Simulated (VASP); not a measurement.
# Be3S5 (R-3m) in VASP: single point with PBE

Aim: the single point of Be3S5 with PBE.

Everything below comes from runs of VASP 6.6.1. Logs are shortened: lines on timing, memory, paths and dates and some standing lists are left out, and cuts for length are marked.

**1. The cell of the first run**

It takes space group R-3m (No. 166, trigonal). The conventional cell has a = 6.497 Å, b = 6.497 Å, c = 10.409 Å, α = 90.00°, β = 90.00°, γ = 120.00°. Be (site symmetry 2/m) has 6 S at 2.01 to 2.55 Å within 2.7 Å. S (site symmetry 2/m) has 4 Be at 2.55 Å and 10 S at 3.08 to 3.41 Å within 3.5 Å. S (site symmetry 3m) has 3 Be at 2.01 Å and 1 S at 2.05 Å within 2.7 Å.

The cell was generated, and may not be a known phase.

**2. Single point, PBE**

INCAR

```
PREC = Accurate
ENCUT = 600
EDIFF = 1E-6
ISMEAR = 0
SIGMA = 0.2
LREAL = F
LASPH = T
NELM = 120
ALGO = Normal
ISIF = 2
LWAVE = F
LCHARG = T
GGA = PE
LELF = T
LVHAR = T
NBANDS = 28
GGA_COMPAT = F
```

KPOINTS

```
regular mesh
0
Gamma
  3 3 3
```

POSCAR

```
Be3S5
1.0
    3.2482908163      1.8754015758      3.4697147661
   -3.2482908163      1.8754015758      3.4697147661
    0.0000000000     -3.7508031558      3.4697147638
Be S
3 5
Direct
    0.5000000000      0.5000000000      0.0000000000
    0.0000000000      0.5000000000      0.5000000000
    0.5000000000      0.0000000000      0.5000000000
    0.0000000000      0.0000000000      0.5000000000
    0.5000000000      0.0000000000      0.0000000000
    0.0000000000      0.5000000000      0.0000000000
    0.5984882284      0.5984882284      0.5984882284
    0.4015117716      0.4015117716      0.4015117716
```

Potentials or basis: VASP PAW PBE potentials, release 64 (Be, S).

Command:

```sh
cat potpaw_PBE.64/Be/POTCAR potpaw_PBE.64/S/POTCAR > POTCAR
mpirun -np 1 vasp_std > vasp.out
```

OUTCAR:

```text
PREC = Accurate
   ENCUT = 600
   EDIFF = 1E-6
   ISMEAR = 0
   LREAL = F
   LASPH = T
   NELM = 120
   ISIF = 2
   GGA = PE

 ion  position               nearest neighbor table
   1  0.500  0.500  0.000-   7 2.01   8 2.01   5 2.55   6 2.55   5 2.55   6 2.55
   2  0.000  0.500  0.500-   7 2.01   8 2.01   6 2.55   6 2.55   4 2.55   4 2.55
   3  0.500  0.000  0.500-   7 2.01   8 2.01   5 2.55   5 2.55   4 2.55   4 2.55
   4  0.000  0.000  0.500-   2 2.55   3 2.55   2 2.55   3 2.55
   5  0.500  0.000  0.000-   3 2.55   3 2.55   1 2.55   1 2.55
   6  0.000  0.500  0.000-   2 2.55   2 2.55   1 2.55   1 2.55
   7  0.598  0.598  0.598-   1 2.01   2 2.01   3 2.01   8 2.05
   8  0.402  0.402  0.402-   1 2.01   2 2.01   3 2.01   7 2.05

  LATTYP: Found a trigonal (rhomboedric) cell.
 ALAT       =     5.1095444861
 COS(alpha) =     0.1916946844

  Lattice vectors:

 A1 = (   3.2482908163,   1.8754015758,   3.4697147661)
 A2 = (  -3.2482908163,   1.8754015758,   3.4697147661)
 A3 = (   0.0000000000,  -3.7508031558,   3.4697147638)

Analysis of symmetry for initial positions (statically):
=====================================================================
 Subroutine PRICEL returns:
 Original cell was already a primitive cell.

 Routine SETGRP: Setting up the symmetry group for a
 trigonal (rhombohedral) supercell.

 Subroutine GETGRP returns: Found 12 space group operations
 (whereof 12 operations were pure point group operations)
 out of a pool of 12 trial point group operations.

The static configuration has the point symmetry D_3d.

Analysis of symmetry for dynamics (positions and initial velocities):
=====================================================================
 Subroutine PRICEL returns:
 Original cell was already a primitive cell.

 Routine SETGRP: Setting up the symmetry group for a
 trigonal (rhombohedral) supercell.

 Subroutine GETGRP returns: Found 12 space group operations
 (whereof 12 operations were pure point group operations)
 out of a pool of 12 trial point group operations.

The dynamic configuration has the point symmetry D_3d.

 Subroutine INISYM returns: Found 12 space group operations
 (whereof 12 operations are pure point group operations),
 and found     1 'primitive' translations

----------------------------------------------------------------------------------------

                                     Primitive cell

  volume of cell :     126.8219
[... 87 lines left out ...]
   NFREE  =      0    steps in history (QN), initial steepest desc. (CG)
   ISIF   =      2    stress and relaxation
   ISYM   =      2    0-nonsym 1-usesym 2-fastsym
   POTIM  = 0.5000    time-step for ionic-motion
   TEBEG  =    0.0;   TEEND  =   0.0 temperature during run
   PSTRESS=    0.0 pullay stress
   NELECT =      36.0000    total number of electrons
   NUPDOWN=      -1.0000    fix difference up-down
   EMIN   =  10.00;   EMAX   =-10.00  energy-range for DOS
   EFERMI =   0.00;   METHOD = LEGACY
   ISMEAR =     0;   SIGMA  =   0.20  broadening in eV -4-tet -1-fermi 0-gaus
   EFERMI_NEDOS =   21; number of points for ismear=-14 and -15
   IALGO  =     38    algorithm
   IMIX   =      4    mixing-type and parameters
     AMIX     =   0.40;   BMIX     =  1.00
     AMIX_MAG =   1.60;   BMIX_MAG =  1.00
  volume/ion in A,a.u.               =      15.85       106.98
  Fermi-wavevector in a.u.,A,eV,Ry     =   1.075914  2.033183 15.749984  1.157591
  Thomas-Fermi vector in A             =   2.211784
   LORBIT       =      0    0 simple, 1 ext, 2 COOP (PROOUT), +10 PAW based schemes
   GGA     = PE    functional components
   LHFCALC =     F    Hartree Fock is set to
   AEXX    =    0.0000 exact exchange contribution
   IVDW    =     0    specifies the selected vdW correction
   LEPSILON=     F    determine dielectric tensor
   LRPA    =     F    only Hartree local field effects (RPA)
 non-spin polarized calculation
 Gauss-broadening in eV      SIGMA  =   0.20
  energy-cutoff  :      600.00
  volume of cell :      126.82
 maximum number of plane-waves:      4243
 NGX is ok and might be reduce to    42

 number of electron      35.9999998 magnetization

 Free energy of the ion-electron system (eV)
  ---------------------------------------------------
  ext. energy  EPLUGINS =         0.00000000
  ---------------------------------------------------
  free energy    TOTEN  =       -32.35471642 eV

  energy without entropy =      -32.32871891  energy(sigma->0) =      -32.34171767

 E-fermi :   4.7355     XC(G=0):  -9.7879

 val. band max:        4.7342437522   @ k =  -0.3333   0.3333   0.0000
 cond. band min:       5.2076592243   @ k =   0.3333  -0.0000   0.0000
 fundamental gap:      0.4734154721
 Fermi energy:         4.7355022773

 k-point     1 :       0.0000    0.0000    0.0000
  band No.  band energies     occupation
      1     -11.8165      2.00000
      2      -8.2116      2.00000
      3      -7.5916      2.00000
      4      -6.4579      2.00000
      5      -6.4579      2.00000
      6      -1.9050      2.00000
[... 175 lines left out ...]
     27      10.8684      0.00000
     28      11.7650      0.00000

------------------------ aborting loop because EDIFF is reached ----------------------------------------

  FORCE on cell =-STRESS in cart. coord.  units (eV):
  Direction    XX          YY          ZZ          XY          YZ          ZX
  --------------------------------------------------------------------------------------
  -------------------------------------------------------------------------------------
  Total        0.0528910      0.0528910     -0.7138946      0.0000000      0.0000000      0.0000000
  in kB        0.6681877      0.6681877     -9.0188355      0.0000000      0.0000000      0.0000000
  external PRESSURE =      -2.5608200 kB  Pullay stress =       0.0000000 kB

 VOLUME and BASIS-vectors are now :
 -----------------------------------------------------------------------------
  energy-cutoff  :      600.00
  volume of cell :      126.82
      direct lattice vectors                 reciprocal lattice vectors
     3.248290816  1.875401576  3.469714766     0.153927105  0.088869855  0.096069376
    -3.248290816  1.875401576  3.469714766    -0.153927105  0.088869855  0.096069376
     0.000000000 -3.750803156  3.469714764     0.000000000 -0.177739711  0.096069376

 POSITION                                       TOTAL-FORCE (eV/Angst)
 -----------------------------------------------------------------------------------
      0.00000      1.87540      3.46971        -0.000000     -0.000000      0.000000
     -1.62415     -0.93770      3.46971        -0.000000     -0.000000      0.000000
      1.62415     -0.93770      3.46971         0.000000     -0.000000      0.000000
      0.00000     -1.87540      1.73486         0.000000     -0.000000      0.000000
      1.62415      0.93770      1.73486        -0.000000     -0.000000      0.000000
     -1.62415      0.93770      1.73486         0.000000     -0.000000      0.000000
      0.00000     -0.00000      6.22975        -0.000000      0.000000     -0.093908
      0.00000     -0.00000      4.17939        -0.000000     -0.000000      0.093908
 -----------------------------------------------------------------------------------
    total drift:                               -0.000000     -0.000000     -0.000000

  FREE ENERGIE OF THE ION-ELECTRON SYSTEM (eV)
  ---------------------------------------------------
  free  energy   TOTEN  =       -32.3547164233 eV

  energy  without entropy=      -32.3287189105  energy(sigma->0) =      -32.34171767
```

Wall time 33 s (1 thread of Intel Xeon 8481C, shared host); peak memory 0.25 GiB.

What came out:

| Item | Value |
| --- | --- |
| Free energy | -32.3547 eV |
| Pressure | -0.3 GPa |
| Largest force | 0.094 eV/Å |
| Band gap on the k mesh | zero (bands 18 and 19 overlap by 0.86 eV) |

Forces in eV/Å, atoms in the order of the input:
```
Be   0.000  0.000  0.000
Be   0.000  0.000  0.000
Be   0.000  0.000  0.000
S    0.000  0.000  0.000
S    0.000  0.000  0.000
S    0.000  0.000  0.000
S    0.000  0.000 -0.094
S    0.000  0.000  0.094
```

Stress tensor (GPa, compression positive):
```
 0.07  0.00  0.00
 0.00  0.07  0.00
 0.00  0.00 -0.90
```

Caveat: the k points lie up to 0.42 Å⁻¹ apart, too coarse for converged energies and pressures of a metal.

The gap in the log of VASP goes by the Fermi energy; the results here count the filled bands.